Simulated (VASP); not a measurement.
# NdZrS2 (P-6m2) in VASP: further runs

NdZrS2 is run at these levels: PBE; tasks: relaxation of shape and atoms at fixed volume, single point.

Everything below comes from runs of VASP 6.6.1. Logs are shortened: lines on timing, memory, paths and dates and some standing lists are left out, and cuts for length are marked.

### 1 The cell of the first run

The structure is hexagonal, space group P-6m2 (No. 187). The conventional cell has a = 3.702 Å, b = 3.702 Å, c = 7.436 Å, α = 90.00°, β = 90.00°, γ = 120.00°. Within 3.9 Å of Nd (site symmetry -6m2) lie 6 S at 2.97 Å and 6 Nd at 3.70 Å and 2 Zr at 3.72 Å. Within 3.8 Å of Zr (site symmetry -6m2) lie 6 S at 2.70 Å and 6 Zr at 3.70 Å and 2 Nd at 3.72 Å. S (site symmetry 3m) has 3 Zr at 2.70 Å and 3 Nd at 2.97 Å and 7 S at 3.30 to 3.70 Å within 3.8 Å.

### 2 Relaxation of shape and atoms at fixed volume, PBE (22.06 Å³/atom)

INCAR

```
PREC = Accurate
ENCUT = 500
EDIFF = 1E-7
ISMEAR = 0
SIGMA = 0.1
LREAL = F
LASPH = T
NELM = 200
ALGO = Normal
ISIF = 4
LWAVE = F
LCHARG = F
GGA = PE
IBRION = 2
NSW = 50
EDIFFG = -0.01
GGA_COMPAT = F
NELMIN = 4
LMAXMIX = 6
```

KPOINTS

```
Automatic mesh
0
Gamma
  12 12 6
```

POSCAR

```
NdZrS2
1.0
    3.7015034616      0.0000000000      0.0000000000
   -1.8507517308      3.2055960299      0.0000000000
    0.0000000000      0.0000000000      7.4357882876
Nd Zr S
1 1 2
Direct
    0.6666666667      0.3333333333      0.5000000000
    0.6666666667      0.3333333333      0.0000000000
    0.3333333333      0.6666666667      0.2221586628
    0.3333333333      0.6666666667      0.7778413372
```

Potentials or basis: VASP PAW PBE potentials, release 64 (Nd_3, Zr_sv, S), 4f in core.

Launch:

```console
$ cat potpaw_PBE.64/Nd_3/POTCAR potpaw_PBE.64/Zr_sv/POTCAR potpaw_PBE.64/S/POTCAR > POTCAR
$ mpirun -np 1 vasp_std > vasp.out
```

OUTCAR:

```text
PREC = Accurate
   ENCUT = 500
   EDIFF = 1E-7
   ISMEAR = 0
   LREAL = F
   LASPH = T
   NELM = 200
   ISIF = 4
   GGA = PE
   IBRION = 2
   NSW = 50
   EDIFFG = -0.01
   NELMIN = 4

 ion  position               nearest neighbor table
   1  0.667  0.333  0.500-   3 2.97   4 2.97   3 2.97   4 2.97   3 2.97   4 2.97   2 3.72   2 3.72

   2  0.667  0.333  0.000-   3 2.70   4 2.70   3 2.70   4 2.70   3 2.70   4 2.70   1 3.72   1 3.72

   3  0.333  0.667  0.222-   2 2.70   2 2.70   2 2.70   1 2.97   1 2.97   1 2.97
   4  0.333  0.667  0.778-   2 2.70   2 2.70   2 2.70   1 2.97   1 2.97   1 2.97

  LATTYP: Found a hexagonal cell.
 ALAT       =     3.7015034616
 C/A-ratio  =     2.0088562296

  Lattice vectors:

 A1 = (   3.7015034616,   0.0000000000,   0.0000000000)
 A2 = (  -1.8507517308,   3.2055960299,   0.0000000000)
 A3 = (   0.0000000000,   0.0000000000,   7.4357882876)

Analysis of symmetry for initial positions (statically):
=====================================================================
 Subroutine PRICEL returns:
 Original cell was already a primitive cell.

 Routine SETGRP: Setting up the symmetry group for a
 hexagonal supercell.

 Subroutine GETGRP returns: Found 12 space group operations
 (whereof 12 operations were pure point group operations)
 out of a pool of 24 trial point group operations.

The static configuration has the point symmetry D_3h.

Analysis of symmetry for dynamics (positions and initial velocities):
=====================================================================
 Subroutine PRICEL returns:
 Original cell was already a primitive cell.

 Routine SETGRP: Setting up the symmetry group for a
 hexagonal supercell.

 Subroutine GETGRP returns: Found 12 space group operations
 (whereof 12 operations were pure point group operations)
 out of a pool of 24 trial point group operations.

The dynamic configuration has the point symmetry D_3h.

 Subroutine INISYM returns: Found 12 space group operations
 (whereof 12 operations are pure point group operations),
 and found     1 'primitive' translations

----------------------------------------------------------------------------------------

                                     Primitive cell

  volume of cell :      88.2295

  direct lattice vectors                    reciprocal lattice vectors
     3.701503462  0.000000000  0.000000000     0.270160493  0.155977233  0.000000000
    -1.850751731  3.205596030  0.000000000     0.000000000  0.311954467  0.000000000
     0.000000000  0.000000000  7.435788288     0.000000000  0.000000000  0.134484733

  length of vectors
     3.701503462  3.701503462  7.435788288     0.311954467  0.311954467  0.134484733

  position of ions in fractional coordinates (direct lattice)
     0.666666667  0.333333333  0.500000000
     0.666666667  0.333333333  0.000000000
     0.333333333  0.666666667  0.222158663
     0.333333333  0.666666667  0.777841337

  ion indices of the primitive-cell ions
   primitive index   ion index
                 1           1
                 2           2
                 3           3
                 4           4

----------------------------------------------------------------------------------------

 KPOINTS: Automatic mesh

Automatic generation of k-mesh.
 Grid dimensions read from file:
 generate k-points for:   12   12    6

 Generating k-lattice:

  Cartesian coordinates                     Fractional coordinates (reciprocal lattice)
     0.022513374  0.012998103  0.000000000     0.083333333  0.000000000  0.000000000
     0.000000000  0.025996206  0.000000000     0.000000000  0.083333333  0.000000000
     0.000000000  0.000000000  0.022414122     0.000000000  0.000000000  0.166666667

  Length of vectors
     0.025996206  0.025996206  0.022414122

  Shift w.r.t. Gamma in fractional coordinates (k-lattice)
     0.000000000  0.000000000  0.000000000

 Subroutine IBZKPT returns following result:
 ===========================================

 Found     76 irreducible k-points:

 Following reciprocal coordinates:
            Coordinates               Weight
  0.000000  0.000000  0.000000      1.000000
  0.083333  0.000000  0.000000      6.000000
  0.166667  0.000000  0.000000      6.000000
  0.250000  0.000000  0.000000      6.000000
  0.333333  0.000000  0.000000      6.000000
  0.416667  0.000000  0.000000      6.000000
[... 16 lines left out ...]
  0.250000  0.000000  0.166667     12.000000
  0.333333  0.000000  0.166667     12.000000
 [... further k-points ...]
   k-points           NKPTS =     76   k-points in BZ     NKDIM =     76   number of bands    NBANDS=     21
   number of dos      NEDOS =    301   number of ions     NIONS =      4
   total plane-waves  NPLWV =  42336
   dimension x,y,z NGX =    28 NGY =   28 NGZ =   54
   dimension x,y,z NGXF=    56 NGYF=   56 NGZF=  108
   ions per type =               1   1   2
   NGX,Y,Z   is equivalent  to a cutoff of  12.58, 12.58, 12.07 a.u.
   NGXF,Y,Z  is equivalent  to a cutoff of  25.15, 25.15, 24.15 a.u.
 SYSTEM =  unknown system
   PREC   = accura    normal or accurate (medium, high low for compatibility)
   ISTART =      0    job   : 0-new  1-cont  2-samecut
   ICHARG =      2    charge: 1-file 2-atom 10-const
   ISPIN  =      1    spin polarized calculation?
   LNONCOLLINEAR =      F non collinear calculations
   LSORBIT =      F    spin-orbit coupling
   LASPH  =      T    aspherical Exc in radial PAW
   ENCUT  =  500.0 eV  36.75 Ry    6.06 a.u.   6.75  6.75 13.56*2*pi/ulx,y,z
   NELM   =    200;   NELMIN=  4; NELMDL= -5     # of ELM steps
   EDIFF  = 0.1E-06   stopping-criterion for ELM
   LREAL  =      F    real-space projection
   EDIFFG = -.1E-01   stopping-criterion for IOM
   NSW    =     50    number of steps for IOM
   IBRION =      2    ionic relax: 0-MD 1-quasi-New 2-CG
   NFREE  =      1    steps in history (QN), initial steepest desc. (CG)
   ISIF   =      4    stress and relaxation
   ISYM   =      2    0-nonsym 1-usesym 2-fastsym
   POTIM  = 0.5000    time-step for ionic-motion
   TEBEG  =    0.0;   TEEND  =   0.0 temperature during run
   PSTRESS=    0.0 pullay stress
   NELECT =      35.0000    total number of electrons
   NUPDOWN=      -1.0000    fix difference up-down
   EMIN   =  10.00;   EMAX   =-10.00  energy-range for DOS
   EFERMI =   0.00;   METHOD = LEGACY
   ISMEAR =     0;   SIGMA  =   0.10  broadening in eV -4-tet -1-fermi 0-gaus
   EFERMI_NEDOS =   21; number of points for ismear=-14 and -15
   IALGO  =     38    algorithm
   IMIX   =      4    mixing-type and parameters
     AMIX     =   0.40;   BMIX     =  1.00
     AMIX_MAG =   1.60;   BMIX_MAG =  1.00
  volume/ion in A,a.u.               =      22.06       148.85
  Fermi-wavevector in a.u.,A,eV,Ry     =   1.202891  2.273134 19.686898  1.446946
  Thomas-Fermi vector in A             =   2.338659
   LORBIT       =      0    0 simple, 1 ext, 2 COOP (PROOUT), +10 PAW based schemes
   GGA     = PE    functional components
   LHFCALC =     F    Hartree Fock is set to
   AEXX    =    0.0000 exact exchange contribution
   IVDW    =     0    specifies the selected vdW correction
   LEPSILON=     F    determine dielectric tensor
   LRPA    =     F    only Hartree local field effects (RPA)
 conjugate gradient relaxation of ions
 non-spin polarized calculation
 Gauss-broadening in eV      SIGMA  =   0.10
  energy-cutoff  :      500.00
  volume of cell :       88.23
 maximum number of plane-waves:      2259
 NGX is ok and might be reduce to    28

--------------------------------------- Ionic step        1  -------------------------------------------

 number of electron      34.9999999 magnetization

 Free energy of the ion-electron system (eV)
  ---------------------------------------------------
  ext. energy  EPLUGINS =         0.00000000
  ---------------------------------------------------
  free energy    TOTEN  =       -28.14633996 eV

  energy without entropy =      -28.12761122  energy(sigma->0) =      -28.13697559

------------------------ aborting loop because EDIFF is reached ----------------------------------------

  FORCE on cell =-STRESS in cart. coord.  units (eV):
  Direction    XX          YY          ZZ          XY          YZ          ZX
  --------------------------------------------------------------------------------------
  -------------------------------------------------------------------------------------
  Total       -2.7809820     -2.7809820     -3.0125956      0.0000000      0.0000000     -0.0000000
  in kB      -50.5003978    -50.5003978    -54.7063133      0.0000000      0.0000000     -0.0000000
  external PRESSURE =     -51.9023696 kB  Pullay stress =       0.0000000 kB
[... 137 lines left out ...]
  energy  without entropy=      -28.1280731473  energy(sigma->0) =      -28.13751842

--------------------------------------- Ionic step        5  -------------------------------------------

 number of electron      34.9999998 magnetization

 Free energy of the ion-electron system (eV)
  ---------------------------------------------------
  ext. energy  EPLUGINS =         0.00000000
  ---------------------------------------------------
  free energy    TOTEN  =       -28.14698554 eV

  energy without entropy =      -28.12810041  energy(sigma->0) =      -28.13754298

 E-fermi :   6.8859     XC(G=0): -10.4944

 val. band max:        6.8839922197   @ k =   0.3333   0.2500   0.1667
 cond. band min:       6.8943352334   @ k =   0.5000   0.0000   0.0000
 fundamental gap:      0.0103430137
 Fermi energy:         6.8858810753

 k-point     1 :       0.0000    0.0000    0.0000
  band No.  band energies     occupation
      1     -42.6176      2.00000
      2     -31.2368      2.00000
      3     -20.7029      2.00000
      4     -20.5491      2.00000
      5     -20.5491      2.00000
      6     -12.6269      2.00000
[... 550 lines left out ...]
      5     -20.5854      2.00000
      6     -12.6871      2.00000
[... 13 lines left out ...]
     20       8.9378      0.00000
     21       9.1549      0.00000

 [... further k-points ...]

------------------------ aborting loop because EDIFF is reached ----------------------------------------

  FORCE on cell =-STRESS in cart. coord.  units (eV):
  Direction    XX          YY          ZZ          XY          YZ          ZX
  --------------------------------------------------------------------------------------
  -------------------------------------------------------------------------------------
  Total       -2.8171905     -2.8171905     -2.7976020      0.0000000     -0.0000000      0.0000000
  in kB      -51.1579149    -51.1579149    -50.8022024      0.0000000     -0.0000000      0.0000000
  external PRESSURE =     -51.0393441 kB  Pullay stress =       0.0000000 kB
[... 19 lines left out ...]
  FREE ENERGIE OF THE ION-ELECTRON SYSTEM (eV)
  ---------------------------------------------------
  free  energy   TOTEN  =       -28.1469855441 eV

  energy  without entropy=      -28.1281004097  energy(sigma->0) =      -28.13754298

 reached required accuracy - stopping structural energy minimisation
```

Wall time 6.5 min (1 thread of Intel Xeon 6975P-C (Granite Rapids), shared host); peak memory 0.31 GiB.

What came out:

- Free energy: -28.1470 eV
- Energy gained by relaxing: 0.2 meV/atom
- Ionic steps: 5
- Pressure after relaxing: -5.1 GPa
- Largest force after relaxing: 0.008 eV/Å
- Band gap on the k mesh: zero (an odd number of electrons rules out a gap without spin polarisation)

Forces in eV/Å, atoms in the order of the input:
```
Nd   0.000  0.000  0.000
Zr   0.000  0.000  0.000
S    0.000  0.000 -0.008
S    0.000  0.000  0.008
```

The path:
```
step  energy change (eV)  largest force (eV/Å)  pressure (GPa)  volume (Å³)
   1              0.0000                0.0669           -5.19        88.23
   2             -0.0006                0.0288           -5.13        88.23
   3             -0.0006                0.0112           -5.10        88.23
   4             -0.0006                0.0122           -5.11        88.23
   5             -0.0006                0.0076           -5.10        88.23
```

Final structure:
```
Nd Zr S
1.0
     3.70587    0.00000    0.00000
    -1.85294    3.20938    0.00000
     0.00000    0.00000    7.41826
Nd Zr S
1 1 2
Direct
  0.66667 0.33333 0.50000
  0.66667 0.33333 0.00000
  0.33333 0.66667 0.22145
  0.33333 0.66667 0.77855
```

Caveat: spin-orbit coupling is left out, which moves the levels of the heavy elements; the 4f electrons are frozen in the core, so they carry no moment and show no levels; an odd number of electrons without spin polarisation forces a metal; a magnetic or distorted state may lie lower; the run has no spin polarisation. With open d or f shells a metallic result of PBE can be an artefact of self-interaction; +U or a hybrid may open a gap.

### 3 Single point, PBE (22.89 Å³/atom)

This run uses another cell than the first one, of 22.89 Å³/atom.

INCAR

```
PREC     = Accurate       # precision mode
ENCUT    = 500            # plane-wave cutoff, eV
EDIFF    = 1E-6           # SCF threshold, eV
ISMEAR   = 0              # smearing method
SIGMA    = 0.1            # smearing width, eV
LREAL    = False          # projectors in reciprocal space
LASPH    = True           # aspherical terms in the spheres
NELM     = 200            # most SCF steps
ALGO     = Normal         # electronic algorithm
ISIF     = 2              # what is computed and relaxed
LWAVE    = False          # write WAVECAR
LCHARG   = False          # write CHGCAR
GGA      = PE             # functional
NBANDS   = 26             # bands
GGA_COMPAT= False        
LMAXMIX  = 6              # l up to which the mixer works
```

KPOINTS

```
regular mesh
0
Gamma
  12 12 6
```

POSCAR

```
NdZrS2
1.0
    3.7554741839      0.0000000000      0.0000000000
   -1.8777370920      3.2523360465      0.0000000000
    0.0000000000      0.0000000000      7.4961901405
Nd Zr S
1 1 2
Direct
    0.6666666667      0.3333333333      0.5000000000
    0.6666666667      0.3333333333      0.0000000000
    0.3333333333      0.6666666667      0.2199260704
    0.3333333333      0.6666666667      0.7800739296
```

Potentials or basis: VASP PAW PBE potentials, release 64 (Nd_3, Zr_sv, S), 4f in core.

Launch:

```console
$ cat potpaw_PBE.64/Nd_3/POTCAR potpaw_PBE.64/Zr_sv/POTCAR potpaw_PBE.64/S/POTCAR > POTCAR
$ mpirun -np 1 vasp_std > vasp.out
```

It took 95 s on 1 thread of Intel Xeon 6975P-C (Granite Rapids), shared host; peak memory 0.32 GiB.

The run converged. Its results:

```
Free energy            : -28.0138 eV
Pressure               : -7.7 GPa
Largest force          : 0.004 eV/Å
Band gap on the k mesh : zero (an odd number of electrons rules out a gap without spin polarisation)
```

Forces in eV/Å, atoms in the order of the input:
```
Nd   0.000  0.000  0.000
Zr   0.000  0.000  0.000
S    0.000  0.000  0.004
S    0.000  0.000 -0.004
```

Levels at points of the mesh, in eV from the Fermi level:
| k point | band 15 | band 16 | band 17 | band 18 | band 19 | band 20 | band 21 | band 22 |
| --- | --- | --- | --- | --- | --- | --- | --- | --- |
| (0.00, 0.00, 0.00) | -2.93 | -2.64 | -1.66 | 0.71 | 0.71 | 1.26 | 1.84 | 1.84 |
| (0.50, 0.00, 0.00) | -3.64 | -3.02 | -1.29 | -0.02 | 2.07 | 2.52 | 2.55 | 2.56 |
| (0.00, 0.00, 0.50) | -2.94 | -2.94 | 0.11 | 0.42 | 0.89 | 0.89 | 1.14 | 1.14 |
| (0.50, 0.00, 0.50) | -3.63 | -3.43 | -0.51 | -0.26 | 1.76 | 1.84 | 2.28 | 2.86 |

Caveat: the cell stands under tension; spin-orbit coupling is left out, which moves the levels of the heavy elements; the 4f electrons are frozen in the core, so they carry no moment and show no levels; an odd number of electrons without spin polarisation forces a metal; a magnetic or distorted state may lie lower; the run has no spin polarisation.
